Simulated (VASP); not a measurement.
Write the native input for VASP 6.6.1 that does the following.

```
Task                   : single point
Functional             : r2SCAN
Potentials or basis    : VASP PAW PBE potentials, release 64 (Sc_sv)
Cutoff                 : 550 eV
k mesh                 : 6 × 6 × 4
Occupations            : fermi-dirac, width 0.1 eV
Spin                   : no spin polarisation
Hubbard terms          : Sc d U = 5.0 eV
Dipole correction      : no
Further INCAR settings : ALGO = Normal; EDIFF = 1e-06; NBANDS = 18
```

The system is Sc.

```xyz
2
Lattice="3.3622 0.0000 0.0000 -1.6811 2.9117 0.0000 0.0000 0.0000 5.3581" Properties=species:S:1:pos:R:3 pbc="T T T"
Sc    0.0000    1.9412    1.3395
Sc    1.6811    0.9706    4.0185
```

These files were run (other wordings do the same):

POSCAR

```
Sc
1.0
    3.3621850000      0.0000000000      0.0000000000
   -1.6810930000      2.9117400000      0.0000000000
    0.0000000000      0.0000000000      5.3580570000
Sc
2
Direct
    0.3333300000      0.6666700000      0.2500000000
    0.6666600000      0.3333300000      0.7500000000
```

INCAR.step1

```
SYSTEM = Sc
PREC     = Accurate       ! precision mode
ENCUT    = 550            ! plane-wave cutoff, eV
ISMEAR   = -1             ! smearing method
SIGMA    = 0.1            ! smearing width, eV
LREAL    = .False.        ! projectors in reciprocal space
LASPH    = .True.         ! aspherical terms in the spheres
NELM     = 200            ! most SCF steps
LMAXMIX  = 4              ! l up to which the mixer works
LDAU     = .True.         ! DFT+U
LDAUTYPE = 2            
LDAUL    = 2              ! shell
LDAUU    = 5              ! U, eV
LDAUJ    = 0            
NBANDS   = 18             ! bands
GGA      = PE             ! functional
ALGO     = Normal         ! electronic algorithm
EDIFF    = 1E-5           ! SCF threshold, eV
LWAVE    = .True.         ! write WAVECAR
LCHARG   = .False.        ! write CHGCAR
GGA_COMPAT= .False.
```

INCAR.step2

```
SYSTEM = Sc
PREC     = Accurate       ! precision mode
ENCUT    = 550            ! plane-wave cutoff, eV
EDIFF    = 1E-6           ! SCF threshold, eV
ISMEAR   = -1             ! smearing method
SIGMA    = 0.1            ! smearing width, eV
LREAL    = .False.        ! projectors in reciprocal space
LASPH    = .True.         ! aspherical terms in the spheres
NELM     = 200            ! most SCF steps
ALGO     = Normal         ! electronic algorithm
ISIF     = 2              ! what is computed and relaxed
LWAVE    = .False.        ! write WAVECAR
LCHARG   = .False.        ! write CHGCAR
LMAXMIX  = 4              ! l up to which the mixer works
LDAU     = .True.         ! DFT+U
LDAUTYPE = 2            
LDAUL    = 2              ! shell
LDAUU    = 5              ! U, eV
LDAUJ    = 0            
LDAUPRINT= 1            
METAGGA  = R2SCAN         ! meta-GGA
LMIXTAU  = .True.       
NBANDS   = 18             ! bands
ISTART   = 1            
GGA_COMPAT= .False.
```

KPOINTS

```
regular mesh
0
Gamma
  6 6 4
  0 0 0
```

Potentials or basis: VASP PAW PBE potentials, release 64 (Sc_sv).

Launch:

```bash
$ cat potpaw_PBE.64/Sc_sv/POTCAR > POTCAR
$ cp INCAR.step1 INCAR
$ mpirun -np 1 vasp_std > vasp.out
$ cp INCAR.step2 INCAR
$ mpirun -np 1 vasp_std > vasp.out
```

It gave:

The pressure is 5.5 GPa. The band gap on the k mesh is zero (bands 11 and 12 overlap by 1.66 eV).

Caveat: the cell stands under pressure; the PAW data sets were made with another functional, which shifts forces and pressure a little; U without spin polarisation on a metal has little footing; the U is typed as a test and isn't derived for this compound.

Run time: 3.1 min on 1 thread of Intel(R) Xeon(R) Processor (Emerald Rapids), on a shared host, peak memory 0.2 GiB.
